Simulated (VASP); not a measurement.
# La8AlGa8O24 (a cell with a defect) in VASP: single point with PBEsol

Aim: the single point of La8AlGa8O24 (a cell with a defect) with PBEsol.

Everything below comes from runs of VASP 6.6.1. Logs are shortened: lines on timing, memory, paths and dates and some standing lists are left out, and cuts for length are marked.

## Step 1: The cell of the first run

The cell holds a defect, 41 atoms: a = 7.729 Å, b = 7.729 Å, c = 7.729 Å, α = 90.00°, β = 90.00°, γ = 90.00°.

## Step 2: Single point, PBEsol, collinear spin

Input file INCAR:

```
PREC = Accurate
ENCUT = 520
EDIFF = 1E-6
ISMEAR = -1
SIGMA = 0.05
LREAL = Auto
LASPH = T
NELM = 200
ALGO = Normal
ISIF = 2
LWAVE = F
LCHARG = T
ISPIN = 2
MAGMOM = 0 0 0 0.143 0 0 0 0.143 0 0 0 0 0 0 0 0 0 0.143 0 0.143 0 0 0 0 0 0 0 0 0 0 0 0 0 0 0.143 0.143 0 0 0 0 0.143
LORBIT = 11
LMAXMIX = 6
GGA = PS
LELF = T
LVHAR = T
NELECT = 337.0
ISYM = -1
NBANDS = 200
GGA_COMPAT = F
```

Input file KPOINTS:

```
explicit points
1
Reciprocal
  0.25000000   0.25000000   0.25000000 1
```

Input file POSCAR:

```
La8AlGa8O24
1.0
    7.7293080000      0.0000000000      0.0000000000
    0.0000000000      7.7293080000      0.0000000000
    0.0000000000      0.0000000000      7.7293080000
La Ga O Al
8 8 24 1
Direct
    0.0034620000      0.0049190000      0.9909330000
    0.9955650000      0.9944020000      0.4992720000
    0.9959150000      0.4985510000      0.0026510000
    0.9336940000      0.4829250000      0.5048160000
    0.4968350000      0.9950660000      0.0074970000
    0.5030630000      0.0040200000      0.5001730000
    0.5030740000      0.5008620000      0.9968970000
    0.5697350000      0.5138500000      0.4957290000
    0.2492240000      0.2453900000      0.2447410000
    0.2538050000      0.2460120000      0.7529990000
    0.2455380000      0.7544690000      0.2451640000
    0.2503020000      0.7542170000      0.7543820000
    0.7481510000      0.2409580000      0.2412090000
    0.7493530000      0.2407000000      0.7589650000
    0.7500320000      0.7579110000      0.2409260000
    0.7515480000      0.7575780000      0.7584580000
    0.2106940000      0.2596040000      0.9985870000
    0.3001690000      0.2715080000      0.4978390000
    0.2898770000      0.7408160000      0.0002810000
    0.1976590000      0.7299770000      0.5006020000
    0.7965310000      0.2445830000      0.0005840000
    0.7227120000      0.2421280000      0.5005640000
    0.7020150000      0.7537540000      0.9992750000
    0.7788700000      0.7550730000      0.4990780000
    0.9988100000      0.2159050000      0.2877880000
    0.0042120000      0.2762940000      0.7158900000
    0.9974270000      0.7865510000      0.2076120000
    0.0006620000      0.7209290000      0.7935710000
    0.4991330000      0.2798290000      0.2068250000
    0.5018950000      0.2146430000      0.7906430000
    0.4946320000      0.7205400000      0.2848700000
    0.5009720000      0.7817820000      0.7106660000
    0.2839410000      0.0002540000      0.2589320000
    0.2173180000      0.9995930000      0.7394280000
    0.2033000000      0.4982800000      0.2686060000
    0.2933420000      0.5019410000      0.7292120000
    0.7065610000      0.9993250000      0.2522160000
    0.7911890000      0.9992050000      0.7478240000
    0.7721720000      0.5004050000      0.2387030000
    0.7295800000      0.4983210000      0.7621910000
    0.2518880000      0.5018740000      0.4979110000
```

Potentials or basis: VASP PAW PBE potentials, release 64 (La, Ga_d, O, Al).

Command:

```bash
cat potpaw_PBE.64/La/POTCAR potpaw_PBE.64/Ga_d/POTCAR potpaw_PBE.64/O/POTCAR potpaw_PBE.64/Al/POTCAR > POTCAR
mpirun -np 1 vasp_std > vasp.out
```

OUTCAR:

```text
PREC = Accurate
   ENCUT = 520
   EDIFF = 1E-6
   ISMEAR = -1
   LREAL = Auto
   LASPH = T
   NELM = 200
   ISIF = 2
   ISPIN = 2
   LORBIT = 11
   GGA = PS
   NELECT = 337.0
   ISYM = -1

 ion  position               nearest neighbor table
   1  0.003  0.005  0.991-  27 2.38  21 2.45  38 2.49  17 2.54  34 2.55  28 2.67  25 2.82  14 3.22
                            10 3.26  16 3.27  12 3.28
   2  0.996  0.994  0.499-  25 2.37  38 2.49  24 2.50  34 2.53  20 2.57  26 2.75  27 2.77
   3  0.996  0.499  0.003-  28 2.36  17 2.48  21 2.50  39 2.51  35 2.61  27 2.73  40 2.77  26 2.80

   4  0.934  0.483  0.505-  26 2.35  39 2.41  24 2.42  41 2.46  22 2.47  40 2.54  25 2.71  35 2.77
                            20 2.79   8 2.82  14 3.07  13 3.12  16 3.21  15 3.27
   5  0.497  0.995  0.007-  30 2.39  23 2.45  37 2.49  19 2.53  33 2.55  29 2.69  32 2.83  15 3.23
                            11 3.26  13 3.26   9 3.28
   6  0.503  0.004  0.500-  32 2.37  37 2.48  22 2.50  33 2.52  18 2.60  31 2.75  30 2.77
   7  0.503  0.501  0.997-  29 2.36  19 2.48  23 2.49  40 2.52  36 2.63  30 2.73  39 2.80  31 2.80

   8  0.570  0.514  0.496-  31 2.35  40 2.40  22 2.41  41 2.46  24 2.47  39 2.53  32 2.71  36 2.80
                            18 2.80   4 2.82  15 3.06  16 3.11  13 3.20  14 3.24
   9  0.249  0.245  0.245-  33 1.92  17 1.93  29 1.97  25 1.98  35 2.00  18 2.01  41 2.79   5 3.28

  10  0.254  0.246  0.753-  34 1.93  17 1.93  30 1.95  26 1.96  36 2.01  18 2.01  41 2.79   1 3.26

  11  0.246  0.754  0.245-  33 1.93  19 1.93  27 1.96  31 1.97  35 2.02  20 2.02  41 2.76   5 3.26
[... 18 lines left out ...]
  24  0.779  0.755  0.499-  15 2.01  16 2.02   4 2.42   8 2.47   2 2.50
  25  0.999  0.216  0.288-   9 1.98  13 1.98   2 2.37   4 2.71   1 2.82
  26  0.004  0.276  0.716-  10 1.96  14 2.02   4 2.35   2 2.75   3 2.80
  27  0.997  0.787  0.208-  15 1.94  11 1.96   1 2.38   3 2.73   2 2.77
  28  0.001  0.721  0.794-  16 1.97  12 1.97   3 2.36   1 2.67
  29  0.499  0.280  0.207-  13 1.97   9 1.97   7 2.36   5 2.69
  30  0.502  0.215  0.791-  14 1.94  10 1.95   5 2.39   7 2.73   6 2.77
  31  0.495  0.721  0.285-  11 1.97  15 2.02   8 2.35   6 2.75   7 2.80
  32  0.501  0.782  0.711-  12 1.98  16 1.98   6 2.37   8 2.71   5 2.83
  33  0.284  0.000  0.259-   9 1.92  11 1.93   6 2.52   5 2.55
  34  0.217  1.000  0.739-  12 1.92  10 1.93   2 2.53   1 2.55
  35  0.203  0.498  0.269-  41 1.81   9 2.00  11 2.02   3 2.61   4 2.77
  36  0.293  0.502  0.729-  41 1.82  12 1.99  10 2.01   7 2.63   8 2.80
  37  0.707  0.999  0.252-  13 1.90  15 1.90   6 2.48   5 2.49
  38  0.791  0.999  0.748-  16 1.89  14 1.90   2 2.49   1 2.49
  39  0.772  0.500  0.239-  15 2.00  13 2.01   4 2.41   3 2.51   8 2.53   7 2.80
  40  0.730  0.498  0.762-  14 2.00  16 2.01   8 2.40   7 2.52   4 2.54   3 2.77
  41  0.252  0.502  0.498-  35 1.81  20 1.81  36 1.82  18 1.82   8 2.46   4 2.46  11 2.76  12 2.78
                             9 2.79  10 2.79

IMPORTANT INFORMATION: All symmetrisations will be switched off!
NOSYMM: (Re-)initialisation of all symmetry stuff for point group C_1.

----------------------------------------------------------------------------------------

                                     Primitive cell

  volume of cell :     461.7659

  direct lattice vectors                    reciprocal lattice vectors
     7.729308000  0.000000000  0.000000000     0.129377688  0.000000000  0.000000000
     0.000000000  7.729308000  0.000000000     0.000000000  0.129377688  0.000000000
     0.000000000  0.000000000  7.729308000     0.000000000  0.000000000  0.129377688

  length of vectors
     7.729308000  7.729308000  7.729308000     0.129377688  0.129377688  0.129377688

  position of ions in fractional coordinates (direct lattice)
     0.003462000  0.004919000  0.990933000
     0.995565000  0.994402000  0.499272000
     0.995915000  0.498551000  0.002651000
     0.933694000  0.482925000  0.504816000
     0.496835000  0.995066000  0.007497000
     0.503063000  0.004020000  0.500173000
[... 33 lines left out ...]
     0.729580000  0.498321000  0.762191000
     0.251888000  0.501874000  0.497911000

  ion indices of the primitive-cell ions
   primitive index   ion index
                 1           1
                 2           2
                 3           3
                 4           4
                 5           5
                 6           6
[... 33 lines left out ...]
                40          40
                41          41

----------------------------------------------------------------------------------------

 KPOINTS: explicit points

Read explicit list of k-points.

 Found      1 k-points:

 Following reciprocal coordinates:
            Coordinates               Weight
  0.250000  0.250000  0.250000      1.000000
   k-points           NKPTS =      1   k-points in BZ     NKDIM =      1   number of bands    NBANDS=    200
   number of dos      NEDOS =    301   number of ions     NIONS =     41
   total plane-waves  NPLWV = 216000
   dimension x,y,z NGX =    60 NGY =   60 NGZ =   60
   dimension x,y,z NGXF=   120 NGYF=  120 NGZF=  120
   ions per type =               8   8  24   1
   NGX,Y,Z   is equivalent  to a cutoff of  12.91, 12.91, 12.91 a.u.
   NGXF,Y,Z  is equivalent  to a cutoff of  25.81, 25.81, 25.81 a.u.
 SYSTEM =  unknown system
   PREC   = accura    normal or accurate (medium, high low for compatibility)
   ISTART =      0    job   : 0-new  1-cont  2-samecut
   ICHARG =      2    charge: 1-file 2-atom 10-const
   ISPIN  =      2    spin polarized calculation?
   LNONCOLLINEAR =      F non collinear calculations
   LSORBIT =      F    spin-orbit coupling
   LASPH  =      T    aspherical Exc in radial PAW
   ENCUT  =  520.0 eV  38.22 Ry    6.18 a.u.  14.37 14.37 14.37*2*pi/ulx,y,z
   NELM   =    200;   NELMIN=  2; NELMDL= -5     # of ELM steps
   EDIFF  = 0.1E-05   stopping-criterion for ELM
   LREAL  =      T    real-space projection
   EDIFFG = 0.1E-04   stopping-criterion for IOM
   NSW    =      0    number of steps for IOM
   IBRION =     -1    ionic relax: 0-MD 1-quasi-New 2-CG
   NFREE  =      0    steps in history (QN), initial steepest desc. (CG)
   ISIF   =      2    stress and relaxation
   ISYM   =     -1    0-nonsym 1-usesym 2-fastsym
   POTIM  = 0.5000    time-step for ionic-motion
   TEBEG  =    0.0;   TEEND  =   0.0 temperature during run
   PSTRESS=    0.0 pullay stress
   NELECT =     337.0000    total number of electrons
   NUPDOWN=      -1.0000    fix difference up-down
   EMIN   =  10.00;   EMAX   =-10.00  energy-range for DOS
   EFERMI =   0.00;   METHOD = LEGACY
   ISMEAR =    -1;   SIGMA  =   0.05  broadening in eV -4-tet -1-fermi 0-gaus
   EFERMI_NEDOS =   21; number of points for ismear=-14 and -15
   IALGO  =     38    algorithm
   IMIX   =      4    mixing-type and parameters
     AMIX     =   0.40;   BMIX     =  1.00
     AMIX_MAG =   1.60;   BMIX_MAG =  1.00
  volume/ion in A,a.u.               =      11.26        76.00
  Fermi-wavevector in a.u.,A,eV,Ry     =   1.473932  2.785328 29.558334  2.172476
  Thomas-Fermi vector in A             =   2.588765
   LORBIT       =     11    0 simple, 1 ext, 2 COOP (PROOUT), +10 PAW based schemes
   GGA     = PS    functional components
   LHFCALC =     F    Hartree Fock is set to
   AEXX    =    0.0000 exact exchange contribution
   IVDW    =     0    specifies the selected vdW correction
   LEPSILON=     F    determine dielectric tensor
   LRPA    =     F    only Hartree local field effects (RPA)
 spin polarized calculation
  energy-cutoff  :      520.00
  volume of cell :      461.77
 maximum number of plane-waves:     12452
 NGX is ok and might be reduce to    60
   NGX = 29   NGY = 29   NGZ = 29

 number of electron     337.0000006 magnetization       0.9981636

 Free energy of the ion-electron system (eV)
  ---------------------------------------------------
  ext. energy  EPLUGINS =         0.00000000
  ---------------------------------------------------
  free energy    TOTEN  =      -323.05657698 eV

  energy without entropy =     -323.05584357  energy(sigma->0) =     -323.05621028

 E-fermi :  10.0285     XC(G=0): -12.2244

 val. band max:        9.6788190699   @ k =   0.2500   0.2500   0.2500
 cond. band min:      10.3781099586   @ k =   0.2500   0.2500   0.2500
 fundamental gap:      0.6992908886
 Fermi energy:        10.0284645075

 spin component 1

 k-point     1 :       0.2500    0.2500    0.2500
  band No.  band energies     occupation
      1     -22.9983      1.00000
      2     -22.6559      1.00000
      3     -22.6297      1.00000
      4     -22.6089      1.00000
      5     -22.5824      1.00000
      6     -22.5647      1.00000
[... 172 lines left out ...]
    179      12.1357      0.00000
    180      12.1527      0.00000
 Fermi energy:        10.0284645075

 spin component 2

 k-point     1 :       0.2500    0.2500    0.2500
  band No.  band energies     occupation
      1     -22.8550      1.00000
      2     -22.6512      1.00000
      3     -22.6263      1.00000
      4     -22.6051      1.00000
      5     -22.5794      1.00000
      6     -22.5624      1.00000
[... 172 lines left out ...]
    179      12.1493      0.00000
    180      12.1742      0.00000
 [bands above 180 left out]

------------------------ aborting loop because EDIFF is reached ----------------------------------------

  FORCE on cell =-STRESS in cart. coord.  units (eV):
  Direction    XX          YY          ZZ          XY          YZ          ZX
  --------------------------------------------------------------------------------------
  -------------------------------------------------------------------------------------
  Total       16.5911966     -4.6699546     -6.3275251     -1.8766628     -5.6161927     -0.7351618
  in kB       57.5660529    -16.2032226    -21.9544530     -6.5114093    -19.4863610     -2.5507721
  external PRESSURE =       6.4694591 kB  Pullay stress =       0.0000000 kB

 VOLUME and BASIS-vectors are now :
 -----------------------------------------------------------------------------
  energy-cutoff  :      520.00
  volume of cell :      461.77
      direct lattice vectors                 reciprocal lattice vectors
     7.729308000  0.000000000  0.000000000     0.129377688  0.000000000  0.000000000
     0.000000000  7.729308000  0.000000000     0.000000000  0.129377688  0.000000000
     0.000000000  0.000000000  7.729308000     0.000000000  0.000000000  0.129377688

 POSITION                                       TOTAL-FORCE (eV/Angst)
 -----------------------------------------------------------------------------------
      0.02676      0.03802      7.65923        -0.005472      0.001369      0.000034
      7.69503      7.68604      3.85903        -0.002581     -0.002748      0.001931
      7.69773      3.85345      0.02049         0.000827     -0.002716      0.002089
      7.21681      3.73268      3.90188         0.004403     -0.001026     -0.000661
      3.84019      7.69117      0.05795         0.005207     -0.001449     -0.000340
      3.88833      0.03107      3.86599         0.002183     -0.000706     -0.001557
[... 33 lines left out ...]
      5.63915      3.85168      5.89121        -0.005108     -0.003951     -0.002738
      1.94692      3.87914      3.84851         0.000918     -0.005975     -0.000052
 -----------------------------------------------------------------------------------
    total drift:                               -0.001595      0.016316      0.014728

  FREE ENERGIE OF THE ION-ELECTRON SYSTEM (eV)
  ---------------------------------------------------
  free  energy   TOTEN  =      -323.0565769844 eV

  energy  without entropy=     -323.0558435697  energy(sigma->0) =     -323.05621028

 total charge

# of ion       s       p       d       f       tot
--------------------------------------------------
    1        2.025   5.681   0.594   0.213   8.513
    2        2.022   5.682   0.572   0.206   8.483
    3        2.022   5.683   0.572   0.208   8.486
    4        2.048   5.642   0.932   0.271   8.893
    5        2.025   5.681   0.593   0.212   8.510
    6        2.022   5.682   0.571   0.206   8.481
[... 33 lines left out ...]
   40        1.555   3.479   0.000   0.000   5.035
   41        0.388   0.496   0.000   0.000   0.885
--------------------------------------------------
tot         59.241 135.837  87.849   1.793 284.720

 magnetization (x)

# of ion       s       p       d       f       tot
--------------------------------------------------
    1        0.000   0.000   0.001   0.001   0.002
    2        0.000   0.000   0.003   0.003   0.007
    3        0.000  -0.000   0.004   0.001   0.006
    4        0.013  -0.005   0.249   0.010   0.267
    5        0.000   0.000   0.001   0.001   0.002
    6        0.000   0.000   0.003   0.003   0.007
[... 33 lines left out ...]
   40       -0.000  -0.002   0.000   0.000  -0.002
   41        0.030   0.056   0.000   0.000   0.085
--------------------------------------------------
tot          0.067   0.117   0.537   0.029   0.750
```

Wall time 16 min (1 thread of Intel Xeon Platinum 8259CL at 2.50GHz (Skylake/Cascade Lake), shared host); peak memory 0.76 GiB.

What came out:

```yaml
Free_energy: -323.0566 eV
Largest_force: 0.036 eV/Å
Net_moment: 1.00 μB per cell
Site_moments: La +0.00, +0.01, +0.27, +0.29 (each value once); Ga +0.00; O +0.00, +0.01, -0.00 (each value once); Al +0.09 μB
Valence_electrons_inside_the_program's_atomic_spheres: La 8.51, 8.48, 8.49, 8.89, 8.91 (each value once); Ga 11.75, 11.74, 11.79, 11.78 (each value once); O 5.03, 5.06, 5.04, 5.07, 5.02, 5.01 (each value once); Al 0.89
```

Forces on the atoms (eV/Å):
```
La  -0.005  0.001  0.000
La  -0.003 -0.003  0.002
La   0.001 -0.003  0.002
La   0.004 -0.001 -0.001
La   0.005 -0.001  0.000
La   0.002 -0.001 -0.002
La   0.000  0.007 -0.002
La  -0.005  0.003  0.000
Ga   0.000 -0.015 -0.011
Ga   0.000 -0.013  0.009
Ga  -0.003  0.016 -0.011
Ga  -0.001  0.020  0.013
Ga   0.004 -0.013 -0.014
Ga  -0.003 -0.012  0.012
Ga   0.007  0.015 -0.014
Ga  -0.002  0.015  0.013
O   -0.009  0.006 -0.005
O    0.022 -0.021  0.005
O    0.009 -0.011  0.004
O   -0.023  0.025 -0.003
O    0.020  0.002  0.004
O   -0.009  0.003  0.000
O   -0.017 -0.003 -0.003
O    0.009 -0.010  0.002
O    0.004 -0.001  0.018
O   -0.001  0.018 -0.017
O    0.007  0.004 -0.010
O    0.003 -0.019  0.007
O   -0.004  0.019 -0.008
O   -0.007 -0.005  0.006
O    0.002 -0.021  0.015
O   -0.005  0.005 -0.018
O    0.010  0.005  0.005
O   -0.010 -0.003 -0.001
O   -0.025 -0.004 -0.025
O    0.022  0.002  0.029
O   -0.014 -0.001  0.000
O    0.011  0.004 -0.001
O    0.009 -0.001  0.002
O   -0.005 -0.004 -0.003
Al   0.001 -0.006  0.000
```

Caveat: the cell carries a net charge on a neutralising background, which shifts energy and pressure; the cell is charged against a uniform background, so pressure and absolute levels hang on convention; the PAW data sets were made with another functional, which shifts forces and pressure a little; spin-orbit coupling is left out, which moves the levels of the heavy elements.
